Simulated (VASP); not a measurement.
System: N, in a box.

```
N
1.0
    10.50000    0.00000    0.00000
     0.00000   11.00000    0.00000
     0.00000    0.00000   11.50000
N
1
Direct
  0.50000 0.50455 0.50000
```

Base run:

```yaml
Program: VASP 6.6.1
Functional: PBE
Dispersion: D3(BJ)
Potentials_or_basis: VASP PAW PBE potentials, release 64 (N)
Cutoff: 520 eV
k_mesh: 1 × 1 × 1
Occupations: gaussian, width 0.005 eV
Spin: collinear spin, ferromagnetic start
Starting_moments: "[3.1] μB"
```

Its results: gap between the frontier levels 4.17 eV; net moment 3.00 μB per cell; site moments N +1.95 μB.

Task: The run is repeated on the same cell with these changes: functional from PBE to revPBE. What comes out?

Result: Gap between the frontier levels 4.22 eV; net moment 3.00 μB per cell; site moments N +1.95 μB.

Wall time of the runs: PBE+D3(BJ) single point, 6.5 min; revPBE+D3(BJ) single point, 6.5 min. They ran on one MPI rank of Intel Xeon (Emerald Rapids). Each time covers all that its run computed. The hosts were shared with other jobs.
